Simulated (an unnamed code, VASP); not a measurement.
**One calculation of Au, two programs**

```
CELL_PARAMETERS angstrom
2.63589 0.00000 0.00000
0.00000 2.63589 0.00000
0.00000 0.00000 2.63589
ATOMIC_POSITIONS crystal
Au 0.00000 0.00000 0.00000
```

Alike in both runs: task relaxation of cell and atoms; functional BLYP; k mesh 12 × 12 × 12; occupations fermi-dirac, width 0.1 eV; no spin polarisation.

```csv
,VASP,unnamed code
version,VASP 6.6.1,unnamed code
potentials or method,"VASP PAW PBE potentials, release 64 (Au), cutoff 600 eV","plane waves (420 eV) with PAW, scalar-relativistic"
valence electrons in the cell,11,19
```

|  | VASP | unnamed code | unnamed code less VASP |
| --- | --- | --- | --- |
| relaxed volume (Å³/atom) | 22.42 | 22.33 | -0.092 |
| relaxed cell length with the largest relative difference (Å) | 2.820 | 2.816 | -0.0039 |

VASP's potentials were made for PBE, not for BLYP. VASP's potentials hold 11 valence electrons a cell and the unnamed code's 19, so a difference there can come from the potentials and not from the codes.

Neither program's run includes spin-orbit coupling. Noted on VASP's run: the volume moved by over 15 %.

How long it took:

|  | VASP | unnamed code |
| --- | --- | --- |
| wall time | not given | 5.5 s |
| run on | 1 core | 2 threads |
| processor | Intel Xeon 6975P-C | Arm Neoverse V1 |
| launch command | `mpirun -np 1 vasp_std > vasp.out` | not recorded |

Each time is that of a single run on a host shared with other jobs, which can slow it. The unnamed code's time covers its whole relaxation, of 8 steps. The unnamed code was a development build.
